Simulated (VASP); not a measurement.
CaF2, 3 atoms in the cell. The structure is cubic, space group Fm-3m (No. 225). Conventional cell: a = 5.439 Å, b = 5.439 Å, c = 5.439 Å, α = 90.00°, β = 90.00°, γ = 90.00°. Within 3.1 Å of Ca (site symmetry m-3m) lie 8 F at 2.36 Å. F (site symmetry -43m) has 4 Ca at 2.36 Å and 6 F at 2.72 Å within 3.1 Å. 

```yaml
Program: VASP 6.6.1
Task: G0W0 quasiparticle levels
Functional: PBE
Potentials_or_basis: VASP PAW PBE potentials, release 64 (Ca_sv_GW, F_GW)
Cutoff: 500 eV
k_mesh: 8 × 8 × 8
Occupations: gaussian, width 0.01 eV
Spin: no spin polarisation
Dipole_correction: no
GW_scheme: G0W0
GW_iterations: 1
Cutoff_of_the_response_function: 150
Frequency_points: 48
Empty_bands: 53
Further_INCAR_settings: ALGO = EVGW0; EDIFF = 1e-08; NBANDS = 65
```

Potentials or basis: VASP PAW PBE potentials, release 64 (Ca_sv_GW, F_GW).

Command:

```console
$ cat potpaw_PBE.64/Ca_sv_GW/POTCAR potpaw_PBE.64/F_GW/POTCAR > POTCAR
$ cp INCAR.step1 INCAR
$ mpirun -np 1 vasp_std > vasp.out
$ cp INCAR.step2 INCAR
$ mpirun -np 1 vasp_std > vasp.out
$ cp INCAR.step3 INCAR
$ mpirun -np 1 vasp_std > vasp.out
```

Hardware: 1 thread of Intel(R) Xeon(R) Platinum 8375C CPU @ 2.90GHz (Ice Lake) (shared host).

Task: Estimate the wall time of this run.

Result: Run time: 33 min on 1 thread of Intel(R) Xeon(R) Platinum 8375C CPU @ 2.90GHz (Ice Lake), on a shared host, peak memory 1.1 GiB. Counts: k points 29.
